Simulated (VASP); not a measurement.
# Zr (P6_3/mmc) in VASP: notebook

Runs on Zr. Level: PBE. Tasks: relaxation of cell and atoms.

Everything below comes from runs of VASP 6.6.1. Logs are shortened: lines on timing, memory, paths and dates and some standing lists are left out, and cuts for length are marked.

## 1. The cell of the first run

It takes space group P6_3/mmc (No. 194, hexagonal). The conventional cell has a = 3.219 Å, b = 3.219 Å, c = 5.215 Å, α = 90.00°, β = 90.00°, γ = 120.00°. Zr (site symmetry -6m2) has 12 Zr at 3.20 to 3.22 Å within 4.2 Å.

## 2. Relaxation of cell and atoms, PBE

Input file INCAR:

```
ALGO = Normal
EDIFF = 1E-6
EDIFFG = -0.005
ENCUT = 600
GGA = PE
IBRION = 2
ISIF = 3
ISMEAR = -1
LASPH = T
LCHARG = F
LREAL = F
LWAVE = F
NELM = 100
NSW = 60
PREC = Accurate
SIGMA = 0.05
```

Input file KPOINTS:

```
k-points
0
Gamma
  14 14 8
```

Input file POSCAR:

```
Zr
1.0
    3.2191838095      0.0000000000      0.0000000000
   -1.6095919048      2.7878949585      0.0000000000
    0.0000000000      0.0000000000      5.2150777714
Zr
2
Direct
    0.3333333333      0.6666666667      0.2500000000
    0.6666666667      0.3333333333      0.7500000000
```

Potentials or basis: VASP PAW PBE potentials, release 64 (Zr_sv).

Started as:

```bash
$ cat potpaw_PBE.64/Zr_sv/POTCAR > POTCAR
$ mpirun -np 1 vasp_std > vasp.out
```

OUTCAR:

```text
EDIFF = 1E-6
   EDIFFG = -0.005
   ENCUT = 600
   GGA = PE
   IBRION = 2
   ISIF = 3
   ISMEAR = -1
   LASPH = T
   LREAL = F
   NELM = 100
   NSW = 60
   PREC = Accurate

 ion  position               nearest neighbor table
   1  0.333  0.667  0.250-   2 3.20   2 3.20   2 3.20   2 3.20   2 3.20   2 3.20
   2  0.667  0.333  0.750-   1 3.20   1 3.20   1 3.20   1 3.20   1 3.20   1 3.20

  LATTYP: Found a hexagonal cell.
 ALAT       =     3.2191838095
 C/A-ratio  =     1.6200000000

  Lattice vectors:

 A1 = (   3.2191838095,   0.0000000000,   0.0000000000)
 A2 = (  -1.6095919048,   2.7878949585,   0.0000000000)
 A3 = (   0.0000000000,   0.0000000000,   5.2150777714)

Analysis of symmetry for initial positions (statically):
=====================================================================
 Subroutine PRICEL returns:
 Original cell was already a primitive cell.

 Routine SETGRP: Setting up the symmetry group for a
 hexagonal supercell.

 Subroutine GETGRP returns: Found 24 space group operations
 (whereof 12 operations were pure point group operations)
 out of a pool of 24 trial point group operations.

The static configuration has the point symmetry D_3d.
 The point group associated with its full space group is D_6h.

Analysis of symmetry for dynamics (positions and initial velocities):
=====================================================================
 Subroutine PRICEL returns:
 Original cell was already a primitive cell.

 Routine SETGRP: Setting up the symmetry group for a
 hexagonal supercell.

 Subroutine GETGRP returns: Found 24 space group operations
 (whereof 12 operations were pure point group operations)
 out of a pool of 24 trial point group operations.

The dynamic configuration has the point symmetry D_3d.
 The point group associated with its full space group is D_6h.

 Subroutine INISYM returns: Found 24 space group operations
 (whereof 12 operations are pure point group operations),
 and found     1 'primitive' translations

----------------------------------------------------------------------------------------

                                     Primitive cell

  volume of cell :      46.8040

  direct lattice vectors                    reciprocal lattice vectors
     3.219183810  0.000000000  0.000000000     0.310637745  0.179346786  0.000000000
    -1.609591905  2.787894958  0.000000000     0.000000000  0.358693572  0.000000000
     0.000000000  0.000000000  5.215077771     0.000000000  0.000000000  0.191751695

  length of vectors
     3.219183810  3.219183810  5.215077771     0.358693572  0.358693572  0.191751695

  position of ions in fractional coordinates (direct lattice)
     0.333333333  0.666666667  0.250000000
     0.666666667  0.333333333  0.750000000

  ion indices of the primitive-cell ions
   primitive index   ion index
                 1           1
                 2           2

----------------------------------------------------------------------------------------

 KPOINTS: k-points

Automatic generation of k-mesh.
 Grid dimensions read from file:
 generate k-points for:   14   14    8

 Generating k-lattice:

  Cartesian coordinates                     Fractional coordinates (reciprocal lattice)
     0.022188410  0.012810485  0.000000000     0.071428571 -0.000000000  0.000000000
     0.000000000  0.025620969  0.000000000     0.000000000  0.071428571  0.000000000
     0.000000000  0.000000000  0.023968962     0.000000000  0.000000000  0.125000000

  Length of vectors
     0.025620969  0.025620969  0.023968962

  Shift w.r.t. Gamma in fractional coordinates (k-lattice)
     0.000000000  0.000000000  0.000000000

 Subroutine IBZKPT returns following result:
 ===========================================

 Found    120 irreducible k-points:

 Following reciprocal coordinates:
            Coordinates               Weight
  0.000000  0.000000  0.000000      1.000000
  0.071429 -0.000000  0.000000      6.000000
  0.142857  0.000000  0.000000      6.000000
  0.214286  0.000000  0.000000      6.000000
  0.285714  0.000000  0.000000      6.000000
  0.357143 -0.000000  0.000000      6.000000
[... 16 lines left out ...]
  0.285714  0.285714  0.000000      6.000000
  0.357143  0.285714  0.000000      6.000000
 [... further k-points ...]
   k-points           NKPTS =    120   k-points in BZ     NKDIM =    120   number of bands    NBANDS=     16
   number of dos      NEDOS =    301   number of ions     NIONS =      2
   total plane-waves  NPLWV =  32928
   dimension x,y,z NGX =    28 NGY =   28 NGZ =   42
   dimension x,y,z NGXF=    56 NGYF=   56 NGZF=   84
   ions per type =               2
   NGX,Y,Z   is equivalent  to a cutoff of  14.46, 14.46, 13.39 a.u.
   NGXF,Y,Z  is equivalent  to a cutoff of  28.92, 28.92, 26.78 a.u.
 SYSTEM =  unknown system
   PREC   = accura    normal or accurate (medium, high low for compatibility)
   ISTART =      0    job   : 0-new  1-cont  2-samecut
   ICHARG =      2    charge: 1-file 2-atom 10-const
   ISPIN  =      1    spin polarized calculation?
   LNONCOLLINEAR =      F non collinear calculations
   LSORBIT =      F    spin-orbit coupling
   LASPH  =      T    aspherical Exc in radial PAW
   ENCUT  =  600.0 eV  44.10 Ry    6.64 a.u.   6.43  6.43 10.42*2*pi/ulx,y,z
   NELM   =    100;   NELMIN=  2; NELMDL= -5     # of ELM steps
   EDIFF  = 0.1E-05   stopping-criterion for ELM
   LREAL  =      F    real-space projection
   EDIFFG = -.5E-02   stopping-criterion for IOM
   NSW    =     60    number of steps for IOM
   IBRION =      2    ionic relax: 0-MD 1-quasi-New 2-CG
   NFREE  =      1    steps in history (QN), initial steepest desc. (CG)
   ISIF   =      3    stress and relaxation
   ISYM   =      2    0-nonsym 1-usesym 2-fastsym
   POTIM  = 0.5000    time-step for ionic-motion
   TEBEG  =    0.0;   TEEND  =   0.0 temperature during run
   PSTRESS=    0.0 pullay stress
   NELECT =      24.0000    total number of electrons
   NUPDOWN=      -1.0000    fix difference up-down
   EMIN   =  10.00;   EMAX   =-10.00  energy-range for DOS
   EFERMI =   0.00;   METHOD = LEGACY
   ISMEAR =    -1;   SIGMA  =   0.05  broadening in eV -4-tet -1-fermi 0-gaus
   EFERMI_NEDOS =   21; number of points for ismear=-14 and -15
   IALGO  =     38    algorithm
   IMIX   =      4    mixing-type and parameters
     AMIX     =   0.40;   BMIX     =  1.00
     AMIX_MAG =   1.60;   BMIX_MAG =  1.00
  volume/ion in A,a.u.               =      23.40       157.92
  Fermi-wavevector in a.u.,A,eV,Ry     =   1.310341  2.476185 23.361107  1.716993
  Thomas-Fermi vector in A             =   2.440878
   LORBIT       =      0    0 simple, 1 ext, 2 COOP (PROOUT), +10 PAW based schemes
   GGA     = PE    functional components
   LHFCALC =     F    Hartree Fock is set to
   AEXX    =    0.0000 exact exchange contribution
   IVDW    =     0    specifies the selected vdW correction
   LEPSILON=     F    determine dielectric tensor
   LRPA    =     F    only Hartree local field effects (RPA)
 conjugate gradient relaxation of ions
 non-spin polarized calculation
  energy-cutoff  :      600.00
  volume of cell :       46.80
 maximum number of plane-waves:      1579
 NGX is ok and might be reduce to    28

--------------------------------------- Ionic step        1  -------------------------------------------

 number of electron      24.0000000 magnetization

 Free energy of the ion-electron system (eV)
  ---------------------------------------------------
  ext. energy  EPLUGINS =         0.00000000
  ---------------------------------------------------
  free energy    TOTEN  =       -17.04755027 eV

  energy without entropy =      -17.02950355  energy(sigma->0) =      -17.03852691

------------------------ aborting loop because EDIFF is reached ----------------------------------------

  FORCE on cell =-STRESS in cart. coord.  units (eV):
  Direction    XX          YY          ZZ          XY          YZ          ZX
  --------------------------------------------------------------------------------------
  -------------------------------------------------------------------------------------
  Total        0.0845157      0.0845157     -0.2352275     -0.0000000     -0.0000000      0.0000000
  in kB        2.8931105      2.8931105     -8.0522220     -0.0000000     -0.0000000      0.0000000
  external PRESSURE =      -0.7553337 kB  Pullay stress =       0.0000000 kB

 VOLUME and BASIS-vectors are now :
 -----------------------------------------------------------------------------
  energy-cutoff  :      600.00
  volume of cell :       46.80
      direct lattice vectors                 reciprocal lattice vectors
     3.219183810  0.000000000  0.000000000     0.310637745  0.179346786  0.000000000
    -1.609591905  2.787894958  0.000000000     0.000000000  0.358693572  0.000000000
     0.000000000  0.000000000  5.215077771     0.000000000  0.000000000  0.191751695
[... 109 lines left out ...]
 POSITION                                       TOTAL-FORCE (eV/Angst)
 -----------------------------------------------------------------------------------
     -0.00000      1.86791      1.29335         0.000000     -0.000000      0.000000
      1.61765      0.93395      3.88006        -0.000000      0.000000      0.000000
 -----------------------------------------------------------------------------------
    total drift:                               -0.000000      0.000000     -0.000000

  FREE ENERGIE OF THE ION-ELECTRON SYSTEM (eV)
  ---------------------------------------------------
  free  energy   TOTEN  =       -17.0488098416 eV

  energy  without entropy=      -17.0311106170  energy(sigma->0) =      -17.03996023

--------------------------------------- Ionic step        5  -------------------------------------------

 number of electron      24.0000000 magnetization

 Free energy of the ion-electron system (eV)
  ---------------------------------------------------
  ext. energy  EPLUGINS =         0.00000000
  ---------------------------------------------------
  free energy    TOTEN  =       -17.04887474 eV

  energy without entropy =      -17.03113210  energy(sigma->0) =      -17.04000342

 E-fermi :   8.9500     XC(G=0): -11.0592

 val. band max:        8.9499194759   @ k =   0.1429   0.0000   0.3750
 cond. band min:       8.9554066612   @ k =   0.3571   0.2143   0.5000
 fundamental gap:      0.0054871852
 Fermi energy:         8.9500179343

 k-point     1 :       0.0000    0.0000    0.0000
  band No.  band energies     occupation
      1     -39.9092      2.00000
      2     -39.7608      2.00000
      3     -18.4189      2.00000
      4     -17.5624      2.00000
      5     -17.5624      2.00000
      6     -17.4384      2.00000
[... 8 lines left out ...]
     15      10.4854      0.00000
     16      10.4854      0.00000
[... 419 lines left out ...]
 k-point    24 :       0.3571    0.2857    0.0000
  band No.  band energies     occupation
      1     -39.7475      2.00000
      2     -39.7354      2.00000
      3     -18.1299      2.00000
      4     -17.9744      2.00000
      5     -17.9657      2.00000
      6     -17.8658      2.00000
[... 8 lines left out ...]
     15      10.6776      0.00000
     16      13.0415      0.00000

 [... further k-points ...]

------------------------ aborting loop because EDIFF is reached ----------------------------------------

  FORCE on cell =-STRESS in cart. coord.  units (eV):
  Direction    XX          YY          ZZ          XY          YZ          ZX
  --------------------------------------------------------------------------------------
  -------------------------------------------------------------------------------------
  Total        0.0005442      0.0005442     -0.0014011     -0.0000000      0.0000000      0.0000000
  in kB        0.0186320      0.0186320     -0.0479692     -0.0000000      0.0000000      0.0000000
  external PRESSURE =      -0.0035684 kB  Pullay stress =       0.0000000 kB

 VOLUME and BASIS-vectors are now :
 -----------------------------------------------------------------------------
  energy-cutoff  :      600.00
  volume of cell :       46.80
      direct lattice vectors                 reciprocal lattice vectors
     3.232156548 -0.000000000  0.000000000     0.309390955  0.178626951  0.000000000
    -1.616078274  2.799129679  0.000000000     0.000000000  0.357253902  0.000000000
    -0.000000000 -0.000000000  5.172686527    -0.000000000 -0.000000000  0.193323140

 POSITION                                       TOTAL-FORCE (eV/Angst)
 -----------------------------------------------------------------------------------
     -0.00000      1.86609      1.29317        -0.000000      0.000000      0.000000
      1.61608      0.93304      3.87951         0.000000     -0.000000      0.000000
 -----------------------------------------------------------------------------------
    total drift:                               -0.000000      0.000000     -0.000000

  FREE ENERGIE OF THE ION-ELECTRON SYSTEM (eV)
  ---------------------------------------------------
  free  energy   TOTEN  =       -17.0488747415 eV

  energy  without entropy=      -17.0311321020  energy(sigma->0) =      -17.04000342

 reached required accuracy - stopping structural energy minimisation
```

Wall time 3 min (1 thread of Intel Xeon Platinum 8488C (Sapphire Rapids), shared host); peak memory 0.24 GiB.

Results:

- Free energy: -17.0489 eV
- Relaxed volume: 23.40 Å³/atom
- Relaxed cell: a = 3.232 Å, b = 3.232 Å, c = 5.173 Å, α = 90.00°, β = 90.00°, γ = 120.00°
- Space group after relaxing (to 0.1 Å): P6_3/mmc (No. 194)
- Energy gained by relaxing: 0.7 meV/atom
- Ionic steps: 5
- Pressure after relaxing: 0.0 GPa
- Band gap on the k mesh: zero (bands 12 and 13 overlap by 1.13 eV)

The path:
```csv
step,energy change (eV),largest force (eV/Å),pressure (GPa),volume (Å³)
1,0.0000,0.0000,-0.08,46.80
2,-0.0011,0.0000,0.10,46.73
3,-0.0013,0.0000,0.20,46.69
4,-0.0013,0.0000,-0.20,46.90
5,-0.0013,0.0000,0.00,46.80
```

Final structure:
```cif
data_structure
_symmetry_space_group_name_H-M 'P 1'
_symmetry_Int_Tables_number 1
_cell_length_a 3.2322
_cell_length_b 3.2322
_cell_length_c 5.1727
_cell_angle_alpha 90.000
_cell_angle_beta 90.000
_cell_angle_gamma 120.000
_cell_volume 46.80
loop_
_atom_site_label
_atom_site_type_symbol
_atom_site_fract_x
_atom_site_fract_y
_atom_site_fract_z
_atom_site_occupancy
Zr1 Zr 0.33333 0.66667 0.25000 1
Zr2 Zr 0.66667 0.33333 0.75000 1
```

Levels at points of the mesh, in eV from the Fermi level:
```tsv
k point	band 8	band 9	band 10	band 11	band 12	band 13	band 14	band 15	band 16
(0.00, 0.00, 0.00)	-26.38	-5.66	-3.03	0.86	0.86	0.96	1.10	1.54	1.54
(0.50, 0.00, 0.00)	-26.49	-2.56	-2.51	-2.14	-0.22	0.55	0.74	1.42	4.88
(0.00, 0.00, 0.50)	-26.44	-3.97	-3.97	0.01	0.01	0.77	0.77	0.77	0.77
(0.50, 0.00, 0.50)	-26.60	-2.86	-2.86	-1.07	-1.07	1.60	1.60	2.20	2.20
```

(Continued in part 2 of 2.)
